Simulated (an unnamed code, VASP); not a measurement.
## W in VASP and in the unnamed code

```
W
1.0
     0.00000   -1.98627   -1.98627
     0.00000    1.98627   -1.98627
     3.97254    0.00000    0.00000
W
2
Direct
  0.52034 0.47966 0.48973
  0.97966 0.02034 0.01027
```

Change from the starting cell: mode 4 frozen in at -0.081 Å and mode 6 at -0.041 Å (largest displacements).

Alike in both runs: task single point; functional LDA; k mesh 16 × 16 × 12; occupations gaussian, width 0.15 eV; no spin polarisation.

```csv
,VASP,unnamed code
version,VASP 6.6.1,unnamed code
potentials or method,"VASP PAW LDA potentials, release 64 (W_sv)","scalar-relativistic, plane waves, PAW"
plane-wave cutoff (eV),520,420
valence electrons in the cell,28,28
```

```tsv
	VASP	unnamed code	unnamed code less VASP
gap on the k mesh at the Fermi level (eV)	none	none	-
pressure (GPa)	4.4	2.5	-1.92
traceless stress, the component that is largest in VASP (GPa)	-2.64	-2.70	-0.061
rms of the force components (eV/Å)	0.767	0.747	-0.0200
```

LDA's correlation is that of Perdew and Zunger in VASP and of Perdew and Wang (1992) in the unnamed code. Atom by atom the forces differ by 0.020 eV/Å (rms over components). A gap of «none» marks a metal or a gap that the smearing closes.

Neither program's run includes spin-orbit coupling.

Run times:

|  | VASP | unnamed code |
| --- | --- | --- |
| wall time | not given | 5.3 s |
| run on | 1 core | 2 threads |
| processor | Intel Xeon 8259CL | Intel Xeon 6975P-C (Granite Rapids) |
| launch command | `mpirun -np 1 vasp_std > vasp.out` | `dft run input.yaml --threads 2 --pin off --max-ram 4096MiB --backend cpu --events-out ev --progress --plain --runs-dir out` |

Each time is that of a single run on a shared host, so it is rough. A run may also have computed things that aren't shown. The unnamed code was a development build. These times show the scale of the cost.
